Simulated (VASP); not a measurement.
Wanted: the native input for a VASP 6.6.1 run.

| Property | Result |
| --- | --- |
| Task | single point |
| Functional | PBEsol |
| Potentials or basis | VASP PAW PBE potentials, release 64 (Hf_pv, H) |
| Cutoff | 520 eV |
| k mesh | 10 × 10 × 12 |
| Occupations | gaussian, width 0.1 eV |
| Spin | no spin polarisation |
| Dipole correction | no |
| Further INCAR settings | ALGO = Normal; EDIFF = 1e-06; NBANDS = 14 |

The structure of HfH3 lies in POSCAR:

```
HfH3
1.0
   -1.5173718024      1.5127131873      3.0645248884
    1.5000962181     -1.5230054969      3.0610113946
    1.5468286046      1.5524622992     -3.0697032564
Hf H
1 3
Direct
   -0.0024305493     -0.0042840789     -0.0091115044
    0.7327366297      0.2575173375      0.4856980368
    0.2215217176      0.7214417898      0.4819484928
    0.5036319239      0.5125146431     -0.0209624567
```

This cell differs from its parent crystal: atoms moved at random and the cell strained at random.

These files were run (other wordings do the same):

INCAR

```
PREC     = Accurate       # precision mode
ENCUT    = 520            # plane-wave cutoff, eV
EDIFF    = 1E-6           # SCF threshold, eV
ISMEAR   = 0              # smearing method
SIGMA    = 0.1            # smearing width, eV
LREAL    = False          # projectors in reciprocal space
LASPH    = True           # aspherical terms in the spheres
NELM     = 100            # most SCF steps
ALGO     = Normal         # electronic algorithm
ISIF     = 2              # what is computed and relaxed
LWAVE    = False          # write WAVECAR
LCHARG   = False          # write CHGCAR
GGA      = PS             # functional
NBANDS   = 14             # bands
```

KPOINTS

```
regular mesh
0
Gamma
  10 10 12
```

Potentials or basis: VASP PAW PBE potentials, release 64 (Hf_pv, H).

Command:

```bash
$ cat potpaw_PBE.64/Hf_pv/POTCAR potpaw_PBE.64/H/POTCAR > POTCAR
$ mpirun -np 1 vasp_std > vasp.out
```

Results of the run:

```yaml
Pressure: -5.5 GPa
Largest_force: 0.519 eV/Å
Band_gap_on_the_k_mesh: zero (an odd number of electrons rules out a gap without spin polarisation)
```

Caveat: the cell differs from its parent crystal (atoms moved at random and the cell strained at random); the stress differs along the axes, from -9 to -3 GPa; the PAW data sets were made with another functional, which shifts forces and pressure a little; spin-orbit coupling is left out, which moves the levels of the heavy elements; an odd number of electrons without spin polarisation forces a metal; a magnetic or distorted state may lie lower.

It took 6.9 min on 1 thread of Intel Xeon 8259CL, with other jobs on the host, peak memory 0.36 GiB.
